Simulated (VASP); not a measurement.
# TaSi7O16 (a cell with a defect) in VASP: a series of runs

The runs below take TaSi7O16 (a cell with a defect) through single point, with PBE.

All numbers are computed with VASP 6.6.1; they aren't measurements. Logs are shortened: lines on timing, memory, paths and dates and some standing lists are left out, and cuts for length are marked.

### Step 1. The cell of the first run

The cell holds a defect, 24 atoms: a = 8.726 Å, b = 8.726 Å, c = 7.186 Å, α = 65.69°, β = 65.69°, γ = 48.63°.

### Step 2. Single point, PBE

Input file INCAR:

```
  ALGO = Normal
  EDIFF = 1E-6
  ENCUT = 520
  GGA = PE
  GGA_COMPAT = False
  ISIF = 2
  ISMEAR = -1
  LASPH = True
  LCHARG = False
  LREAL = False
  LWAVE = False
  NBANDS = 86
  NELECT = 136.0
  NELM = 120
  PREC = Accurate
  SIGMA = 0.01
```

Input file KPOINTS:

```
k-points
0
Gamma
  1 1 1
```

Input file POSCAR:

```
TaSi7O16
1.0
    0.0000000000      5.0813926894      7.0944098913
    5.0813926894      0.0000000000      7.0944098913
    5.0813926894      5.0813926894      0.0000000000
Si Ta O
7 1 16
Direct
    0.2712422887      0.2531733112      0.4415363971
    0.7291768738      0.7471157183      0.9670342690
    0.0454211885      0.6922050781      0.1329052705
    0.5913077665      0.1511729405      0.6312264093
    0.4094570106      0.8477537365      0.3755207226
    0.9554681013      0.3084769693      0.8704801647
    0.0005873382     -0.0002176473      0.3102077780
    0.4997578040      0.5003887821      0.7813889711
    0.1591559166      0.2180252961      0.6840036174
    0.5456007989      0.7523524493      0.1626413960
    0.4873459844      0.2753851499      0.8157020564
    0.9783126194      0.8495469173      0.2629982881
    0.4560581282      0.2463405274      0.4584048211
    0.8404966672      0.7843551907      1.0606228031
    0.1977522110      0.8694897760      0.4173864979
    0.7868618842      0.3254331585      0.8073633228
    0.0233845268      0.1492323473      0.0899690613
    0.5117728831      0.7270819178      0.5808022736
    0.3539260348      0.0796343653      0.3238150343
    0.8862656948      0.5261008091      0.8928369703
    0.2118237569      0.6777058255      0.9167550981
    0.8029949472      0.1298636596      0.4843173423
    0.1152823156      0.4735015871      0.3019996850
    0.6459872953      0.9201234060      0.7581747742
```

Potentials or basis: VASP PAW PBE potentials, release 64 (Si, Ta_pv, O).

Launch:

```bash
$ cat potpaw_PBE.64/Si/POTCAR potpaw_PBE.64/Ta_pv/POTCAR potpaw_PBE.64/O/POTCAR > POTCAR
$ mpirun -np 1 vasp_gam > vasp.out
```

OUTCAR:

```text
EDIFF = 1E-6
   ENCUT = 520
   GGA = PE
   ISIF = 2
   ISMEAR = -1
   LASPH = True
   LREAL = False
   NELECT = 136.0
   NELM = 120
   PREC = Accurate

 ion  position               nearest neighbor table
   1  0.271  0.253  0.442-  23 1.62  19 1.62   9 1.62  13 1.63   4 3.05   5 3.08   6 3.13
   2  0.729  0.747  0.967-  20 1.62  14 1.62  24 1.63  10 1.63   5 3.05   4 3.08   3 3.12
   3  0.045  0.692  0.133-  21 1.61  14 1.62  12 1.63  23 1.63   2 3.12   8 3.37
   4  0.591  0.151  0.631-  11 1.63  22 1.63  13 1.64  24 1.64   1 3.05   7 3.05   2 3.08   8 3.14

   5  0.409  0.848  0.376-  18 1.63  15 1.63  10 1.64  19 1.64   2 3.05   7 3.05   1 3.08   8 3.13

   6  0.955  0.308  0.870-  16 1.61   9 1.62  17 1.63  20 1.63   1 3.13
   7  0.001  1.000  0.310-  12 1.62  17 1.62  15 1.62  22 1.62   4 3.05   5 3.05
   8  0.500  0.500  0.781-  16 1.93  21 1.93  11 1.95  18 1.95   5 3.13   4 3.14   3 3.37
   9  0.159  0.218  0.684-   6 1.62   1 1.62
  10  0.546  0.752  0.163-   2 1.63   5 1.64
  11  0.487  0.275  0.816-   4 1.63   8 1.95
  12  0.978  0.850  0.263-   7 1.62   3 1.63
  13  0.456  0.246  0.458-   1 1.63   4 1.64
  14  0.840  0.784  0.061-   3 1.62   2 1.62
[... 8 lines left out ...]
  23  0.115  0.474  0.302-   1 1.62   3 1.63
  24  0.646  0.920  0.758-   2 1.63   4 1.64

  LATTYP: Found a body centered tetragonal cell.
 ALAT       =     7.1861744571
 C/A-ratio  =     1.9744608021

  Lattice vectors:

 A1 = (  -5.0813926894,   0.0000000000,   7.0944098913)
 A2 = (   5.0813926894,   0.0000000000,   7.0944098913)
 A3 = (   0.0000000000,   5.0813926894,  -7.0944098913)

Analysis of symmetry for initial positions (statically):
=====================================================================
 Subroutine PRICEL returns:
 Original cell was already a primitive cell.

 Routine SETGRP: Setting up the symmetry group for a
 body centered tetragonal supercell.

 Subroutine GETGRP returns: Found  1 space group operations
 (whereof  1 operations were pure point group operations)
 out of a pool of 16 trial point group operations.

The static configuration has the point symmetry C_1 .

Analysis of symmetry for dynamics (positions and initial velocities):
=====================================================================
 Subroutine PRICEL returns:
 Original cell was already a primitive cell.

 Routine SETGRP: Setting up the symmetry group for a
[... 128 lines left out ...]
   EDIFFG = 0.1E-04   stopping-criterion for IOM
   NSW    =      0    number of steps for IOM
   IBRION =     -1    ionic relax: 0-MD 1-quasi-New 2-CG
   NFREE  =      0    steps in history (QN), initial steepest desc. (CG)
   ISIF   =      2    stress and relaxation
   ISYM   =      2    0-nonsym 1-usesym 2-fastsym
   POTIM  = 0.5000    time-step for ionic-motion
   TEBEG  =    0.0;   TEEND  =   0.0 temperature during run
   PSTRESS=    0.0 pullay stress
   NELECT =     136.0000    total number of electrons
   NUPDOWN=      -1.0000    fix difference up-down
   EMIN   =  10.00;   EMAX   =-10.00  energy-range for DOS
   EFERMI =   0.00;   METHOD = LEGACY
   ISMEAR =    -1;   SIGMA  =   0.01  broadening in eV -4-tet -1-fermi 0-gaus
   EFERMI_NEDOS =   21; number of points for ismear=-14 and -15
   IALGO  =     38    algorithm
   IMIX   =      4    mixing-type and parameters
     AMIX     =   0.40;   BMIX     =  1.00
     AMIX_MAG =   1.60;   BMIX_MAG =  1.00
  volume/ion in A,a.u.               =      15.27       103.01
  Fermi-wavevector in a.u.,A,eV,Ry     =   1.176568  2.223392 18.834727  1.384313
  Thomas-Fermi vector in A             =   2.312930
   LORBIT       =      0    0 simple, 1 ext, 2 COOP (PROOUT), +10 PAW based schemes
   GGA     = PE    functional components
   LHFCALC =     F    Hartree Fock is set to
   AEXX    =    0.0000 exact exchange contribution
   IVDW    =     0    specifies the selected vdW correction
   LEPSILON=     F    determine dielectric tensor
   LRPA    =     F    only Hartree local field effects (RPA)
 non-spin polarized calculation
  energy-cutoff  :      520.00
  volume of cell :      366.36
 maximum number of plane-waves:      4932
 NGX is ok and might be reduce to    70

 number of electron     135.9999997 magnetization

 Free energy of the ion-electron system (eV)
  ---------------------------------------------------
  ext. energy  EPLUGINS =         0.00000000
  ---------------------------------------------------
  free energy    TOTEN  =      -189.64392582 eV

  energy without entropy =     -189.64392582  energy(sigma->0) =     -189.64392582

 E-fermi :   4.0093     XC(G=0):  -8.4717

 val. band max:        3.6927889620   @ k =   0.0000   0.0000   0.0000
 cond. band min:       5.4959911733   @ k =   0.0000   0.0000   0.0000
 fundamental gap:      1.8032022113
 Fermi energy:         4.0093354980

 k-point     1 :       0.0000    0.0000    0.0000
  band No.  band energies     occupation
      1     -32.8490      2.00000
      2     -32.7941      2.00000
      3     -32.0981      2.00000
      4     -19.5935      2.00000
      5     -18.8180      2.00000
      6     -18.8146      2.00000
[... 72 lines left out ...]
     79       8.9314      0.00000
     80       9.0865      0.00000
 [bands above 80 left out]

------------------------ aborting loop because EDIFF is reached ----------------------------------------

  FORCE on cell =-STRESS in cart. coord.  units (eV):
  Direction    XX          YY          ZZ          XY          YZ          ZX
  --------------------------------------------------------------------------------------
  -------------------------------------------------------------------------------------
  Total        8.8581085      8.8259435     15.4688555     -7.2049684      1.8744729     -1.7074105
  in kB       38.7382312     38.5975674     67.6483139    -31.5087282      8.1974347     -7.4668383
  external PRESSURE =      48.3280375 kB  Pullay stress =       0.0000000 kB

 VOLUME and BASIS-vectors are now :
 -----------------------------------------------------------------------------
  energy-cutoff  :      520.00
  volume of cell :      366.36
      direct lattice vectors                 reciprocal lattice vectors
     0.000000000  5.081392689  7.094409891    -0.098398221  0.098398221  0.070478025
     5.081392689  0.000000000  7.094409891     0.098398221 -0.098398221  0.070478025
     5.081392689  5.081392689  0.000000000     0.098398221  0.098398221 -0.070478025

 POSITION                                       TOTAL-FORCE (eV/Angst)
 -----------------------------------------------------------------------------------
      3.53009      3.62191      3.72042         0.013947     -0.008525      0.002697
      8.71027      8.61911     10.47342        -0.032275      0.013265     -0.016632
      4.19271      0.90615      5.23302         0.137673      0.005584     -0.111909
      3.97568      6.21218      5.26746        -0.114124     -0.054726     -0.051281
      6.21594      3.98878      8.91917        -0.060975     -0.175705      0.072861
      5.99074      9.27836      8.96694         0.023488      0.118199      0.103695
[... 16 lines left out ...]
      3.94063      2.12037      4.17707        -0.029260      0.004538      0.025552
      8.52809      7.13510     11.11063         0.009339     -0.034734     -0.004357
 -----------------------------------------------------------------------------------
    total drift:                               -0.000157      0.001088      0.000250

  FREE ENERGIE OF THE ION-ELECTRON SYSTEM (eV)
  ---------------------------------------------------
  free  energy   TOTEN  =      -189.6439258231 eV

  energy  without entropy=     -189.6439258231  energy(sigma->0) =     -189.64392582
```

stdout:

```text
POSCAR found type information on POSCAR SiTaO
 POSCAR found :  3 types and      24 ions
 scaLAPACK will be used
 -----------------------------------------------------------------------------
|                                                                             |
|                                                                             |
|     You have a (more or less) 'large supercell' and for larger cells it     |
|     might be more efficient to use real-space projection operators.         |
|     Therefore, try LREAL= Auto in the INCAR file.                           |
|     Mind: For very accurate calculation, you might also keep the            |
|     reciprocal projection scheme (i.e. LREAL=.FALSE.).                      |
|                                                                             |
 -----------------------------------------------------------------------------

 LDA part: xc-table for (Slater+PW92), standard interpolation
 POSCAR, INCAR and KPOINTS ok, starting setup
 FFT: planning ... GRIDC
 FFT: planning ... GRID_SOFT
 FFT: planning ... GRID
 WAVECAR not read
 entering main loop
 the old and the new charge density differ
 old charge density:   135.00000 new  136.00000
    0.480E+01
```

It took 83 s on 1 thread of Intel Xeon (Emerald Rapids), shared host; peak memory 0.57 GiB.

Results:

| Quantity | Value |
| --- | --- |
| Free energy | -189.6439 eV |
| Largest force | 0.200 eV/Å |

Forces on the atoms (eV/Å):
```
Si   0.014 -0.009  0.003
Si  -0.032  0.013 -0.017
Si   0.138  0.006 -0.112
Si  -0.114 -0.055 -0.051
Si  -0.061 -0.176  0.073
Si   0.023  0.118  0.104
Si  -0.030 -0.019 -0.007
Ta   0.064  0.036  0.028
O    0.029 -0.001 -0.052
O    0.047  0.018 -0.021
O    0.036 -0.008  0.077
O   -0.025 -0.001  0.014
O    0.015  0.056  0.013
O    0.008  0.033  0.045
O    0.011  0.073  0.004
O   -0.009 -0.097 -0.093
O   -0.001 -0.024 -0.008
O   -0.016  0.079 -0.115
O   -0.031 -0.002 -0.001
O    0.014 -0.038 -0.007
O   -0.112  0.022  0.093
O    0.050  0.005  0.012
O   -0.029  0.005  0.026
O    0.009 -0.035 -0.004
```

Caveat: the k points lie up to 0.98 Å⁻¹ apart, too coarse for converged energies, forces and pressures; the cell carries a net charge on a neutralising background, which shifts energy and pressure; the cell is charged against a uniform background, so pressure and absolute levels hang on convention; spin-orbit coupling is left out, which moves the levels of the heavy elements.

### Step 3. Single point, PBE

Input file INCAR:

```
SYSTEM = TaSi7O16
PREC = Accurate ; ENCUT = 520
EDIFF = 1E-6 ; ISMEAR = 0
SIGMA = 0.01 ; LREAL = .False.
LASPH = .True. ; NELM = 120
ALGO = Normal ; ISIF = 2
LWAVE = .False. ; LCHARG = .False.
GGA = PE ; NELECT = 134.0
NBANDS = 86 ; GGA_COMPAT = .False.
```

Input file KPOINTS:

```
Automatic mesh
0
Gamma
  1 1 1
  0.25 0.25 0.25
```

Input file POSCAR:

```
TaSi7O16
1.0
    0.0000000000      5.0813926900      7.0944098900
    5.0813926900      0.0000000000      7.0944098900
    5.0813926900      5.0813926900      0.0000000000
Si Ta O
7 1 16
Direct
    0.2472760228      0.2516821796      0.4499175478
    0.7495264841      0.7485644275      0.9502342690
    0.0414432297      0.6903471201      0.1542657984
    0.5886014937      0.1544655757      0.6076489429
    0.4087627836      0.8450527818      0.3521299260
    0.9554702162      0.3096561665      0.8882572471
   -0.0013502983     -0.0003176097      0.3094893282
    0.4986878833      0.4998539828      0.8003747998
    0.1163797099      0.2162032311      0.6812892046
    0.5651990476      0.7515832364      0.1441287258
    0.4752588401      0.3212814631      0.7578828749
    0.9517250839      0.8605699805      0.2789761892
    0.4298205595      0.2504326305      0.4641844668
    0.8782917034      0.7859473319      1.0163481937
    0.2038807186      0.8509800011      0.4116380401
    0.7342618005      0.3533742535      0.9040701259
    0.0466267630      0.1371609274      0.0920026670
    0.5242302751      0.6755482911      0.5540046029
    0.3541998649      0.0663905849      0.3344846846
    0.9071906136      0.5262348978      0.8776965588
    0.2616775005      0.6482360514      0.9911438105
    0.7926468444      0.1496478974      0.4668169013
    0.0915164542      0.4722303136      0.3094245291
    0.6447659539      0.9316660700      0.7542946349
```

Potentials or basis: VASP PAW PBE potentials, release 64 (Si, Ta_pv, O).

Launch:

```bash
$ cat potpaw_PBE.64/Si/POTCAR potpaw_PBE.64/Ta_pv/POTCAR potpaw_PBE.64/O/POTCAR > POTCAR
$ mpirun -np 1 vasp_std > vasp.out
```

Wall time 5.2 min (1 thread of Intel Xeon (Emerald Rapids), shared host); peak memory 0.64 GiB.

It converged, with:

| Quantity | Value |
| --- | --- |
| Free energy | -198.0365 eV |
| Largest force | 0.147 eV/Å |

Forces on the atoms (eV/Å):
```
Si  -0.028 -0.014  0.003
Si  -0.013 -0.017  0.002
Si   0.019 -0.024 -0.011
Si   0.033 -0.020 -0.007
Si  -0.025  0.032  0.000
Si  -0.019  0.024  0.019
Si   0.008  0.011 -0.012
Ta  -0.008 -0.007 -0.015
O    0.003 -0.005  0.015
O   -0.003  0.010  0.016
O   -0.088 -0.024 -0.089
O   -0.001  0.003  0.025
O    0.006 -0.003 -0.022
O   -0.009  0.008 -0.013
O    0.005  0.008 -0.004
O   -0.020  0.135  0.055
O    0.004 -0.006 -0.017
O   -0.016 -0.086  0.089
O    0.017 -0.001  0.010
O    0.004 -0.012 -0.010
O    0.131 -0.034 -0.058
O   -0.010  0.003  0.008
O    0.002  0.007  0.012
O    0.008  0.013  0.006
```

Levels at points of the mesh, in eV from the Fermi level:
```csv
k point,band 64,band 65,band 66,band 67,band 68,band 69,band 70,band 71
"(0.25, 0.25, 0.25)",-0.54,-0.41,-0.37,-0.18,4.77,4.89,5.78,5.93
```

Caveat: the cell carries a net charge on a neutralising background, which shifts energy and pressure; the cell is charged against a uniform background, so pressure and absolute levels hang on convention; spin-orbit coupling is left out, which moves the levels of the heavy elements.
